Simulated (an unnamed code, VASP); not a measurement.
## InBi2F3: VASP beside the unnamed code

```
In Bi F
1.0
     1.67145    0.96501   12.26944
    -1.67145    0.96501   12.26944
     0.00000   -1.93002   12.26944
In Bi F
1 2 3
Direct
  0.50000 0.50000 0.50000
  0.38957 0.38957 0.38957
  0.61043 0.61043 0.61043
  0.00000 0.00000 0.00000
  0.77673 0.77673 0.77673
  0.22327 0.22327 0.22327
```

Alike in both runs: functional PBE; k mesh 6 × 6 × 6; occupations gaussian, width 0.1 eV; no spin polarisation.

The unnamed code relaxed the structure, and its values are those at the end. VASP's run is a single point on that final structure, the one shown.

|  | VASP | unnamed code |
| --- | --- | --- |
| version | VASP 6.6.1 | unnamed code |
| potentials or method | VASP PAW PBE potentials, release 64 (In_d, Bi_d, F) | scalar-relativistic, plane waves, PAW |
| plane-wave cutoff (eV) | 520 | 420 |
| valence electrons in the cell | 64 | 64 |

|  | VASP | unnamed code | unnamed code less VASP |
| --- | --- | --- | --- |
| gap on the k mesh at the Fermi level (eV) | none | none | - |
| pressure (GPa) | -0.2 | 0.0 | +0.17 |
| rms of the force components (eV/Å) | 0.008 | 0.009 | +0.0009 |

A gap of «none» marks a metal or a gap that the smearing closes.

The k mesh is coarse, so the values compare programs but aren't converged. Spin-orbit coupling is off throughout.

Time and hardware:

|  | VASP | unnamed code |
| --- | --- | --- |
| wall time | not given | 290 s |
| run on | 1 core | 1 thread |
| processor | AMD EPYC 9R45 (Zen 5) | Intel Xeon at 2.5 GHz (Skylake/Cascade Lake) |
| launch command | `mpirun -np 1 vasp_std > vasp.out` | `dft run input.yaml --threads 1 --pin off --max-ram 2560MiB --backend cpu --events-out ev --progress --plain --runs-dir out` |

Each time is that of a single run on a host shared with other jobs, which can slow it. The unnamed code's time covers its whole relaxation, of 18 steps. The unnamed code was a development build. These times show the scale of the cost.
